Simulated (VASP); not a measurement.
Here is a VASP 6.6.1 calculation.

File INCAR:

```
PREC = Accurate
ENCUT = 400
EDIFF = 1E-6
ISMEAR = 0
SIGMA = 0.1
LREAL = F
LASPH = T
NELM = 120
ALGO = Normal
ISIF = 2
LWAVE = F
LCHARG = F
LDIPOL = T
IDIPOL = 3
DIPOL = 0.5 0.5 0.500
GGA = PE
IVDW = 12
NBANDS = 18
GGA_COMPAT = F
NELMDL = -8
```

The input KPOINTS:

```
regular mesh
0
Gamma
  15 15 1
```

The input POSCAR:

```
TaS2
1.0
    3.5440000000      0.0000000000      0.0000000000
   -1.7720000000      3.0691940310      0.0000000000
    0.0000000000      0.0000000000     32.0000000000
Ta S
1 2
Direct
    0.0000000000      0.0000000000      0.5000000000
    0.3333333333      0.6666666667      0.5482031250
    0.6666666667      0.3333333333      0.4517968750
```

Potentials or basis: VASP PAW PBE potentials, release 64 (Ta_pv, S).

Launch:

```bash
$ cat potpaw_PBE.64/Ta_pv/POTCAR potpaw_PBE.64/S/POTCAR > POTCAR
$ mpirun -np 1 vasp_std > vasp.out
```

Question: Predict the largest force.

Answer: 1.117 eV/Å.

Question: What does it give for the band gap on the k mesh?

Answer: Zero (an odd number of electrons rules out a gap without spin polarisation).

Question: Predict the dispersion energy per atom.

Answer: -0.252 eV.

Forces on the atoms (eV/Å):
```
Ta   0.000  0.000  0.000
S    0.000  0.000 -1.117
S    0.000  0.000  1.117
```

Caveat: spin-orbit coupling is left out, which moves the levels of the heavy elements; an odd number of electrons without spin polarisation forces a metal; a magnetic or distorted state may lie lower.

Run time: the PBE+D3(BJ) single point behind this (3 atoms in its input) needed 2.3 min of wall time on one MPI rank of Intel Xeon 8481C. The host was shared with other jobs.
